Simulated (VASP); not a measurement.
**H: relaxation of cell and atoms with PBEsol**

H:

```
H
1.0
     3.15593    0.00000    0.00000
    -0.47063    3.12064    0.00000
    -1.34265   -1.56032    2.39219
H
2
Direct
  0.04081 0.11633 0.99717
  0.89139 0.92952 0.96226
```

This cell differs from its parent crystal: atoms moved at random.

* Program: VASP 6.6.1
* Task: relaxation of cell and atoms
* Functional: PBEsol
* Potentials or basis: VASP PAW PBE potentials, release 64 (H)
* Cutoff: 600 eV
* k mesh: 10 × 10 × 11
* Occupations: gaussian, width 0.1 eV
* Spin: no spin polarisation
* Dipole correction: no
* Further INCAR settings: ALGO = Normal; EDIFF = 1e-06; IBRION = 2; EDIFFG = -0.005; NSW = 80; ISIF = 3

| Property | Result |
| --- | --- |
| Relaxed volume | 12.68 Å³/atom |
| Relaxed cell | a = 3.282 Å, b = 3.202 Å, c = 3.279 Å, α = 116.24°, β = 116.30°, γ = 97.37° |
| Space group after relaxing (to 0.1 Å) | C2/m (No. 12) |
| Pressure after relaxing | 0.0 GPa |
| Largest force after relaxing | 0.003 eV/Å |
| Band gap on the k mesh | 8.73 eV (least direct gap 9.34 eV) |

Forces on the atoms (eV/Å):
```
H    0.003  0.001 -0.001
H   -0.003 -0.001  0.001
```

Final structure:
```
H
1.0
     3.28218    0.03990   -0.01135
    -0.44936    3.17050   -0.03899
    -1.42471   -1.63603    2.45931
H
2
Direct
  0.05436 0.12125 0.98913
  0.87784 0.92460 0.97030
```

Levels at points of the mesh, in eV from the valence-band top:
```
           k point  band 1  band 2  band 3  band 4  band 5
(0.00, 0.00, 0.00)   -2.16   13.08   16.42   22.51   22.58
(0.50, 0.00, 0.00)   -0.74    8.73   16.42   18.07   19.76
(0.00, 0.50, 0.00)   -0.61    8.73   16.26   18.15   19.40
(0.50, 0.50, 0.00)   -0.50   10.49   13.55   15.68   18.18
```

Run time: 8.5 min on 1 thread of Intel(R) Xeon(R) 6975P-C (Granite Rapids), with other jobs on the host, peak memory 0.2 GiB.

Caveat: the cell differs from its parent crystal (atoms moved at random); this functional lacks dispersion, which holds the molecules together, so the pressure and a relaxed volume are unreliable; the PAW data sets were made with another functional, which shifts forces and pressure a little. A k mesh can miss the band edges.
